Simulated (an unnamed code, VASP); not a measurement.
**Cd: VASP beside the unnamed code**

```
Cd
1.0
     3.00071    0.00000    0.00000
    -1.50036    2.59869    0.00000
     0.00000    0.00000    5.92616
Cd
2
Direct
  0.33333 0.66667 0.25000
  0.66667 0.33333 0.75000
```

Alike in both runs: task single point; functional PBE; k mesh 12 × 12 × 6; occupations methfessel-paxton of order 1, width 0.2 eV; no spin polarisation.

|  | VASP | unnamed code |
| --- | --- | --- |
| version | VASP 6.6.1 | unnamed code |
| potentials or method | VASP PAW PBE potentials, release 64 (Cd) | plane waves (420 eV) with PAW, scalar-relativistic |
| plane-wave cutoff (eV) | 520 | 420 |
| valence electrons in the cell | 24 | 40 |

The unnamed code gave:

```
pressure (GPa)                                                : -0.1
traceless stress, the component that is largest in VASP (GPa) : 0.11
```

Q: Estimate VASP's values.

A: Pressure (GPa): 0.2; traceless stress, the component that is largest in VASP (GPa): -0.02.

The functional is the same, so the differences come from potentials, cutoffs and numerics. VASP's potentials hold 24 valence electrons a cell and the unnamed code's 40, so a difference there can come from the potentials and not from the codes.

Run times:

- unnamed code: 3.2 s of wall time on 1 thread of an Intel Xeon Platinum 8259CL (Skylake/Cascade Lake), started by `dft run input.yaml --threads 1 --pin off --max-ram 3584MiB --backend cpu --events-out ev --progress --plain --runs-dir out`.

Each run was timed once on a shared host, so it is rough. A run may also have computed things that aren't shown. The unnamed code was a development build.
